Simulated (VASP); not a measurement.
# MnSn3 (Fm-3m) in VASP: a series of runs

The runs below take MnSn3 through single point, with PBE.

Everything below comes from runs of VASP 6.6.1. Logs are shortened: lines on timing, memory, paths and dates and some standing lists are left out, and cuts for length are marked.

**1. The cell of the first run**

It takes space group Fm-3m (No. 225, cubic). Conventional cell: a = 6.811 Å, b = 6.811 Å, c = 6.811 Å, α = 90.00°, β = 90.00°, γ = 90.00°. Sn (site symmetry -43m) has 10 Sn at 2.95 to 3.41 Å and 4 Mn at 2.95 Å within 3.9 Å. Within 3.9 Å of Sn (site symmetry m-3m) lie 8 Sn at 2.95 Å and 6 Mn at 3.41 Å. Within 3.9 Å of Mn (site symmetry m-3m) lie 14 Sn at 2.95 to 3.41 Å.

**2. Single point, PBE**

INCAR reads:

```
SYSTEM = MnSn3
  PREC = Accurate
  ENCUT = 520
  EDIFF = 1E-6
  ISMEAR = 0
  SIGMA = 0.1
  LREAL = .False.
  LASPH = .True.
  NELM = 80
  ALGO = Fast
  ISIF = 2
  LWAVE = .False.
  LCHARG = .False.
  GGA = PE
  NBANDS = 36
```

KPOINTS reads:

```
regular mesh
0
Gamma
  10 10 10
  0 0 0
```

POSCAR reads:

```
MnSn3
1.0
    0.0000000000      3.4054810063      3.4054810063
    3.4054810063      0.0000000000      3.4054810063
    3.4054810063      3.4054810063      0.0000000000
Sn Mn
3 1
Direct
    0.2500000000      0.2500000000      0.2500000000
    0.7500000000      0.7500000000      0.7500000000
    0.5000000000      0.5000000000      0.5000000000
    0.0000000000      0.0000000000      0.0000000000
```

Potentials or basis: VASP PAW PBE potentials, release 64 (Sn_d, Mn_pv).

Run with:

```bash
> cat potpaw_PBE.64/Sn_d/POTCAR potpaw_PBE.64/Mn_pv/POTCAR > POTCAR
> mpirun -np 1 vasp_std > vasp.out
```

OUTCAR:

```text
SYSTEM = MnSn3
   PREC = Accurate
   ENCUT = 520
   EDIFF = 1E-6
   ISMEAR = 0
   LREAL = .False.
   LASPH = .True.
   NELM = 80
   ISIF = 2
   GGA = PE

 ion  position               nearest neighbor table
   1  0.250  0.250  0.250-   4 2.95   4 2.95   4 2.95   3 2.95   4 2.95   3 2.95   3 2.95   3 2.95
                             2 3.41   2 3.41   2 3.41   2 3.41   2 3.41   2 3.41
   2  0.750  0.750  0.750-   3 2.95   3 2.95   3 2.95   3 2.95   4 2.95   4 2.95   4 2.95   4 2.95
                             1 3.41   1 3.41   1 3.41   1 3.41   1 3.41   1 3.41
   3  0.500  0.500  0.500-   1 2.95   1 2.95   1 2.95   1 2.95   2 2.95   2 2.95   2 2.95   2 2.95
                             4 3.41   4 3.41   4 3.41   4 3.41   4 3.41   4 3.41
   4  0.000  0.000  0.000-   2 2.95   2 2.95   2 2.95   1 2.95   2 2.95   1 2.95   1 2.95   1 2.95
                             3 3.41   3 3.41   3 3.41   3 3.41   3 3.41   3 3.41

  LATTYP: Found a face centered cubic cell.
 ALAT       =     6.8109620126

  Lattice vectors:

 A1 = (   0.0000000000,   3.4054810063,   3.4054810063)
 A2 = (   3.4054810063,   0.0000000000,   3.4054810063)
 A3 = (   3.4054810063,   3.4054810063,   0.0000000000)

Analysis of symmetry for initial positions (statically):
=====================================================================
 Subroutine PRICEL returns:
 Original cell was already a primitive cell.

 Routine SETGRP: Setting up the symmetry group for a
 face centered cubic supercell.

 Subroutine GETGRP returns: Found 48 space group operations
 (whereof 48 operations were pure point group operations)
 out of a pool of 48 trial point group operations.

The static configuration has the point symmetry O_h .

Analysis of symmetry for dynamics (positions and initial velocities):
=====================================================================
 Subroutine PRICEL returns:
 Original cell was already a primitive cell.

 Routine SETGRP: Setting up the symmetry group for a
 face centered cubic supercell.

 Subroutine GETGRP returns: Found 48 space group operations
 (whereof 48 operations were pure point group operations)
 out of a pool of 48 trial point group operations.

The dynamic configuration has the point symmetry O_h .

 Subroutine INISYM returns: Found 48 space group operations
 (whereof 48 operations are pure point group operations),
 and found     1 'primitive' translations

----------------------------------------------------------------------------------------

                                     Primitive cell

  volume of cell :      78.9888

  direct lattice vectors                    reciprocal lattice vectors
     0.000000000  3.405481006  3.405481006    -0.146822137  0.146822137  0.146822137
     3.405481006  0.000000000  3.405481006     0.146822137 -0.146822137  0.146822137
     3.405481006  3.405481006  0.000000000     0.146822137  0.146822137 -0.146822137

  length of vectors
     4.816077426  4.816077426  4.816077426     0.254303402  0.254303402  0.254303402

  position of ions in fractional coordinates (direct lattice)
     0.250000000  0.250000000  0.250000000
     0.750000000  0.750000000  0.750000000
     0.500000000  0.500000000  0.500000000
     0.000000000  0.000000000  0.000000000

  ion indices of the primitive-cell ions
   primitive index   ion index
                 1           1
                 2           2
                 3           3
                 4           4

----------------------------------------------------------------------------------------

 KPOINTS: regular mesh

Automatic generation of k-mesh.
 Grid dimensions read from file:
 generate k-points for:   10   10   10

 Generating k-lattice:

  Cartesian coordinates                     Fractional coordinates (reciprocal lattice)
    -0.014682214  0.014682214  0.014682214     0.100000000  0.000000000  0.000000000
     0.014682214 -0.014682214  0.014682214     0.000000000  0.100000000  0.000000000
     0.014682214  0.014682214 -0.014682214     0.000000000  0.000000000  0.100000000

  Length of vectors
     0.025430340  0.025430340  0.025430340

  Shift w.r.t. Gamma in fractional coordinates (k-lattice)
     0.000000000  0.000000000  0.000000000

 Subroutine IBZKPT returns following result:
 ===========================================

 Found     47 irreducible k-points:

 Following reciprocal coordinates:
            Coordinates               Weight
  0.000000  0.000000  0.000000      1.000000
  0.100000  0.000000  0.000000      8.000000
  0.200000  0.000000  0.000000      8.000000
  0.300000  0.000000  0.000000      8.000000
  0.400000  0.000000  0.000000      8.000000
  0.500000  0.000000  0.000000      4.000000
[... 16 lines left out ...]
  0.300000  0.300000  0.000000      6.000000
  0.400000  0.300000  0.000000     24.000000
 [... further k-points ...]
   k-points           NKPTS =     47   k-points in BZ     NKDIM =     47   number of bands    NBANDS=     36
   number of dos      NEDOS =    301   number of ions     NIONS =      4
   total plane-waves  NPLWV =  46656
   dimension x,y,z NGX =    36 NGY =   36 NGZ =   36
   dimension x,y,z NGXF=    72 NGYF=   72 NGZF=   72
   ions per type =               3   1
   NGX,Y,Z   is equivalent  to a cutoff of  12.43, 12.43, 12.43 a.u.
   NGXF,Y,Z  is equivalent  to a cutoff of  24.85, 24.85, 24.85 a.u.
 SYSTEM =  MnSn3
   PREC   = accura    normal or accurate (medium, high low for compatibility)
   ISTART =      0    job   : 0-new  1-cont  2-samecut
   ICHARG =      2    charge: 1-file 2-atom 10-const
   ISPIN  =      1    spin polarized calculation?
   LNONCOLLINEAR =      F non collinear calculations
   LSORBIT =      F    spin-orbit coupling
   LASPH  =      T    aspherical Exc in radial PAW
   ENCUT  =  520.0 eV  38.22 Ry    6.18 a.u.   8.95  8.95  8.95*2*pi/ulx,y,z
   NELM   =     80;   NELMIN=  2; NELMDL= -5     # of ELM steps
   EDIFF  = 0.1E-05   stopping-criterion for ELM
   LREAL  =      F    real-space projection
   EDIFFG = 0.1E-04   stopping-criterion for IOM
   NSW    =      0    number of steps for IOM
   IBRION =     -1    ionic relax: 0-MD 1-quasi-New 2-CG
   NFREE  =      0    steps in history (QN), initial steepest desc. (CG)
   ISIF   =      2    stress and relaxation
   ISYM   =      2    0-nonsym 1-usesym 2-fastsym
   POTIM  = 0.5000    time-step for ionic-motion
   TEBEG  =    0.0;   TEEND  =   0.0 temperature during run
   PSTRESS=    0.0 pullay stress
   NELECT =      55.0000    total number of electrons
   NUPDOWN=      -1.0000    fix difference up-down
   EMIN   =  10.00;   EMAX   =-10.00  energy-range for DOS
   EFERMI =   0.00;   METHOD = LEGACY
   ISMEAR =     0;   SIGMA  =   0.10  broadening in eV -4-tet -1-fermi 0-gaus
   EFERMI_NEDOS =   21; number of points for ismear=-14 and -15
   IALGO  =     68    algorithm
   IMIX   =      4    mixing-type and parameters
     AMIX     =   0.40;   BMIX     =  1.00
     AMIX_MAG =   1.60;   BMIX_MAG =  1.00
  volume/ion in A,a.u.               =      19.75       133.26
  Fermi-wavevector in a.u.,A,eV,Ry     =   1.451022  2.742034 28.646580  2.105464
  Thomas-Fermi vector in A             =   2.568567
   LORBIT       =      0    0 simple, 1 ext, 2 COOP (PROOUT), +10 PAW based schemes
   GGA     = PE    functional components
   LHFCALC =     F    Hartree Fock is set to
   AEXX    =    0.0000 exact exchange contribution
   IVDW    =     0    specifies the selected vdW correction
   LEPSILON=     F    determine dielectric tensor
   LRPA    =     F    only Hartree local field effects (RPA)
 non-spin polarized calculation
 RMM-DIIS sequential band-by-band and
 Gauss-broadening in eV      SIGMA  =   0.10
  energy-cutoff  :      520.00
  volume of cell :       78.99
 maximum number of plane-waves:      2154
   NGX = 17   NGY = 17   NGZ = 17

 number of electron      54.9999998 magnetization

 Free energy of the ion-electron system (eV)
  ---------------------------------------------------
  ext. energy  EPLUGINS =         0.00000000
  ---------------------------------------------------
  free energy    TOTEN  =       -17.55815713 eV

  energy without entropy =      -17.52514821  energy(sigma->0) =      -17.54165267

 E-fermi :  10.2618     XC(G=0): -11.6578

 val. band max:       10.2585598601   @ k =  -0.2000   0.2000   0.0000
 cond. band min:      10.2623083364   @ k =   0.3000   0.1000   0.0000
 fundamental gap:      0.0037484763
 Fermi energy:        10.2617674184

 k-point     1 :       0.0000    0.0000    0.0000
  band No.  band energies     occupation
      1     -37.0416      2.00000
      2     -37.0416      2.00000
      3     -37.0416      2.00000
      4     -11.4559      2.00000
      5     -11.4559      2.00000
      6     -11.4559      2.00000
[... 28 lines left out ...]
     35      12.2669      0.00000
     36      15.6890      0.00000

 k-point     2 :       0.1000    0.0000    0.0000
  band No.  band energies     occupation
      1     -37.0416      2.00000
      2     -37.0416      2.00000
      3     -37.0416      2.00000
      4     -11.4594      2.00000
      5     -11.4594      2.00000
      6     -11.4573      2.00000
[... 28 lines left out ...]
     35      12.9575      0.00000
     36      16.2550      0.00000

 k-point     3 :       0.2000    0.0000    0.0000
  band No.  band energies     occupation
      1     -37.0417      2.00000
      2     -37.0416      2.00000
      3     -37.0416      2.00000
      4     -11.4686      2.00000
      5     -11.4686      2.00000
      6     -11.4590      2.00000
[... 28 lines left out ...]
     35      14.0186      0.00000
     36      17.7696      0.00000
[... 742 lines left out ...]
 k-point    23 :       0.3000    0.3000    0.0000
  band No.  band energies     occupation
      1     -37.0417      2.00000
      2     -37.0416      2.00000
      3     -37.0416      2.00000
      4     -11.4923      2.00000
      5     -11.4923      2.00000
      6     -11.4372      2.00000
[... 28 lines left out ...]
     35      16.0817      0.00000
     36      17.0325      0.00000

 k-point    24 :       0.4000    0.3000    0.0000
  band No.  band energies     occupation
      1     -37.0417      2.00000
      2     -37.0416      2.00000
      3     -37.0416      2.00000
      4     -11.4975      2.00000
      5     -11.4951      2.00000
      6     -11.4382      2.00000
[... 28 lines left out ...]
     35      16.6101      0.00000
     36      17.3671      0.00000

 [... further k-points ...]
[... 5 lines left out ...]
  --------------------------------------------------------------------------------------
  -------------------------------------------------------------------------------------
  Total        4.3739308      4.3739308      4.3739308      0.0000000      0.0000000      0.0000000
  in kB       88.7190950     88.7190950     88.7190950      0.0000000      0.0000000      0.0000000
  external PRESSURE =      88.7190950 kB  Pullay stress =       0.0000000 kB

 VOLUME and BASIS-vectors are now :
 -----------------------------------------------------------------------------
  energy-cutoff  :      520.00
  volume of cell :       78.99
      direct lattice vectors                 reciprocal lattice vectors
     0.000000000  3.405481006  3.405481006    -0.146822137  0.146822137  0.146822137
     3.405481006  0.000000000  3.405481006     0.146822137 -0.146822137  0.146822137
     3.405481006  3.405481006  0.000000000     0.146822137  0.146822137 -0.146822137

 POSITION                                       TOTAL-FORCE (eV/Angst)
 -----------------------------------------------------------------------------------
      1.70274      1.70274      1.70274         0.000000      0.000000     -0.000000
      5.10822      5.10822      5.10822        -0.000000     -0.000000      0.000000
      3.40548      3.40548      3.40548        -0.000000     -0.000000      0.000000
      0.00000      0.00000      0.00000        -0.000000     -0.000000      0.000000
 -----------------------------------------------------------------------------------
    total drift:                                0.000000      0.000000      0.000000

  FREE ENERGIE OF THE ION-ELECTRON SYSTEM (eV)
  ---------------------------------------------------
  free  energy   TOTEN  =       -17.5581571286 eV

  energy  without entropy=      -17.5251482073  energy(sigma->0) =      -17.54165267
```

Wall time 3.5 min (1 thread of AMD EPYC 9R14 (Zen 4), shared host); peak memory 0.24 GiB.

Results:

- Free energy: -17.5582 eV
- Pressure: 8.9 GPa
- Band gap on the k mesh: zero (an odd number of electrons rules out a gap without spin polarisation)

Levels at points of the mesh, in eV from the Fermi level:
```tsv
k point	band 25	band 26	band 27	band 28	band 29	band 30	band 31	band 32
(0.00, 0.00, 0.00)	-1.01	-1.01	-1.01	-0.46	-0.46	1.78	1.78	1.78
(0.50, 0.00, 0.00)	-1.03	-1.03	-0.47	-0.47	0.98	0.98	1.13	4.12
(0.50, 0.50, 0.00)	-0.50	-0.50	-0.29	0.19	0.71	4.79	4.79	4.89
```

Caveat: the cell stands under pressure; spin-orbit coupling is left out, which moves the levels of the heavy elements; the run has no spin polarisation. Spin polarisation is off, so any magnetic state and its effect on volume and gap are missing.

**3. Single point, PBE**

This run uses another cell than the first one, of 21.23 Å³/atom.

INCAR reads:

```
  PREC = Accurate
  ENCUT = 520
  EDIFF = 1E-6
  ISMEAR = 0
  SIGMA = 0.1
  LREAL = F
  LASPH = T
  NELM = 80
  ALGO = Fast
  ISIF = 2
  LWAVE = F
  LCHARG = F
  GGA = PE
  NBANDS = 36
```

KPOINTS reads:

```
Automatic mesh
0
Gamma
  10 10 10
```

POSCAR reads:

```
MnSn3
1.0
    0.0000000000      3.4885740865      3.4885740865
    3.4885740865      0.0000000000      3.4885740865
    3.4885740865      3.4885740865      0.0000000000
Sn Mn
3 1
Direct
    0.2500000000      0.2500000000      0.2500000000
    0.7500000000      0.7500000000      0.7500000000
    0.5000000000      0.5000000000      0.5000000000
    0.0000000000      0.0000000000      0.0000000000
```

Potentials or basis: VASP PAW PBE potentials, release 64 (Sn_d, Mn_pv).

Run with:

```bash
> cat potpaw_PBE.64/Sn_d/POTCAR potpaw_PBE.64/Mn_pv/POTCAR > POTCAR
> mpirun -np 1 vasp_std > vasp.out
```

Run time: 4.3 min. Hardware: 1 thread of AMD EPYC 9R14 (Zen 4), shared host; peak memory 0.28 GiB.

It converged, with:

```yaml
Free_energy: -17.7554 eV
Pressure: 2.1 GPa
Band_gap_on_the_k_mesh: zero (an odd number of electrons rules out a gap without spin polarisation)
```

Levels at points of the mesh, in eV from the Fermi level:
```
           k point  band 26  band 27  band 28  band 29  band 30  band 31
(0.00, 0.00, 0.00)    -0.90    -0.90    -0.39    -0.39     1.64     1.64
(0.50, 0.00, 0.00)    -0.91    -0.41    -0.41     0.89     0.89     0.93
(0.50, 0.50, 0.00)    -0.44    -0.23     0.15     0.60     4.40     4.46
```

Caveat: spin-orbit coupling is left out, which moves the levels of the heavy elements; the run has no spin polarisation.

**4. Single point, PBE**

This run uses another cell than the first one, of 22.71 Å³/atom.

INCAR reads:

```
PREC = Accurate
ENCUT = 520
EDIFF = 1E-7
ISMEAR = 0
SIGMA = 0.1
LREAL = F
LASPH = T
NELM = 80
ALGO = Fast
ISIF = 2
LWAVE = F
LCHARG = F
GGA = PE
NBANDS = 36
```

KPOINTS is that of step 3.

POSCAR reads:

```
MnSn3
1.0
    0.0000000000      3.5678868739      3.5678868739
    3.5678868739      0.0000000000      3.5678868739
    3.5678868739      3.5678868739      0.0000000000
Sn Mn
3 1
Direct
    0.2500000000      0.2500000000      0.2500000000
    0.7500000000      0.7500000000      0.7500000000
    0.5000000000      0.5000000000      0.5000000000
    0.0000000000      0.0000000000      0.0000000000
```

Run with:

```bash
> cat potpaw_PBE.64/Sn_d/POTCAR potpaw_PBE.64/Mn_pv/POTCAR > POTCAR
> mpirun -np 1 vasp_std > vasp.out
```

It took 4.4 min on 1 thread of AMD EPYC 9R14 (Zen 4), shared host; peak memory 0.28 GiB.

Results (log left out):

```
Free energy            : -17.7448 eV
Pressure               : -2.5 GPa
Band gap on the k mesh : zero (an odd number of electrons rules out a gap without spin polarisation)
```

Levels at points of the mesh, in eV from the Fermi level:
| k point | band 26 | band 27 | band 28 | band 29 | band 30 | band 31 |
| --- | --- | --- | --- | --- | --- | --- |
| (0.00, 0.00, 0.00) | -0.81 | -0.81 | -0.34 | -0.34 | 1.51 | 1.51 |
| (0.50, 0.00, 0.00) | -0.80 | -0.35 | -0.35 | 0.77 | 0.81 | 0.81 |
| (0.50, 0.50, 0.00) | -0.40 | -0.19 | 0.12 | 0.51 | 3.97 | 4.18 |

Caveat: spin-orbit coupling is left out, which moves the levels of the heavy elements; the run has no spin polarisation. Spin polarisation is off, so any magnetic state and its effect on volume and gap are missing.

**5. The runs side by side**

| cell | further INCAR settings | gap on the mesh (eV) | pressure (GPa) |
| --- | --- | --- | --- |
| a = 4.816 Å, angles 60.0°, 4 atoms | ALGO = Fast; EDIFF = 1e-06; NBANDS = 36 | none | 8.9 |
| a = 4.934 Å, angles 60.0°, 4 atoms | ALGO = Fast; EDIFF = 1e-06; NBANDS = 36 | none | 2.1 |
| a = 5.046 Å, angles 60.0°, 4 atoms | ALGO = Fast; EDIFF = 1e-07; NBANDS = 36 | none | -2.5 |

Alike in all rows: task single point; level PBE; potentials or basis VASP PAW PBE potentials, release 64 (Sn_d, Mn_pv); no spin polarisation; k mesh 10 × 10 × 10; cutoff (eV) 520; smearing gaussian 0.1 eV.

Caveats: spin-orbit coupling is left out, which moves the levels of the heavy elements; the run has no spin polarisation; the cell stands under pressure (at least some runs).

Total energies depend on the potentials used, so only differences within one code and one set of settings carry meaning.
